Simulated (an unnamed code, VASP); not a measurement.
LiTi: VASP beside the unnamed code

The input INCAR:

```
SYSTEM = LiTi
ALGO = Normal
EDIFF = 1E-7
EDIFFG = -0.04
ENCUT = 600
GGA = PE
IBRION = 2
ISIF = 3
ISMEAR = 0
LASPH = .True.
LCHARG = .False.
LREAL = .False.
LWAVE = .False.
NELM = 80
NSW = 90
PREC = Accurate
SIGMA = 0.1
```

File KPOINTS:

```
k-points
0
Gamma
  6 6 6
  0 0 0
```

File POSCAR:

```
LiTi
1.0
    0.0000000000      3.0597575294      3.0597575294
    3.0597575294      0.0000000000      3.0597575294
    3.0597575294      3.0597575294      0.0000000000
Li Ti
2 2
Direct
    0.5000000000      0.5000000000      0.5000000000
    0.7500000000      0.7500000000      0.7500000000
    0.0000000000      0.0000000000      0.0000000000
    0.2500000000      0.2500000000      0.2500000000
```

Input for the unnamed code:

```yaml
crystal:
  lattice:
    - [0.0, 3.0597575294, 3.0597575294]
    - [3.0597575294, 0.0, 3.0597575294]
    - [3.0597575294, 3.0597575294, 0.0]
  atoms:
    - { symbol: Li, position: [0.5, 0.5, 0.5] }
    - { symbol: Li, position: [0.75, 0.75, 0.75] }
    - { symbol: Ti, position: [0.0, 0.0, 0.0] }
    - { symbol: Ti, position: [0.25, 0.25, 0.25] }
basis:
  ecutwfc: 420
kpoints:
  mp_grid: { grid: [6, 6, 6] }
hamiltonian:
  xc: pbe
scf:
  occupations: { method: gaussian, width: 0.1 }
  lower_state_search: "off"
output:
  forces: true
  stress: true
  eigenvalues: true
relax:
  adjacent_minimum: "off"
  f_tol: 0.04
  max_steps: 70
  cell: { stress_tol: 0.4 }
```

Alike in both runs: task relaxation of cell and atoms; functional PBE; k mesh 6 × 6 × 6; occupations gaussian, width 0.1 eV; no spin polarisation.

|  | VASP | unnamed code |
| --- | --- | --- |
| version | VASP 6.6.1 | unnamed code |
| potentials or method | VASP PAW PBE potentials, release 64 (Li_sv, Ti_sv), cutoff 600 eV | scalar-relativistic, plane waves, PAW |
| valence electrons in the cell | 30 | 30 |

VASP gave:

| Quantity | Value |
| --- | --- |
| gap on the k mesh at the Fermi level, each at its own relaxed structure (eV) | none |
| relaxed volume (Å³/atom) | 17.23 |
| relaxed cell length with the largest relative difference (Å) | 4.603 |

Question: Estimate the unnamed code's values.

Answer: gap on the k mesh at the Fermi level, each at its own relaxed structure (eV): none; relaxed volume (Å³/atom): 17.21; relaxed cell length with the largest relative difference (Å): 4.600.

A gap of «none» marks a metal or a gap that the smearing closes.

Noted on VASP's run: the cutoff is short for stress, so the pressure is rough; the volume moved by over 15 %.

How long it took:

- unnamed code: 10 s of wall time on 1 thread of an Arm Neoverse V1, started by `dft run input.yaml --threads 1 --pin off --max-ram 2560MiB --backend cpu --events-out ev --progress --plain --runs-dir out`.

Each time is that of a single run on a host shared with other jobs, which can slow it. The unnamed code's time covers its whole relaxation, of 6 steps. The unnamed code was a development build.
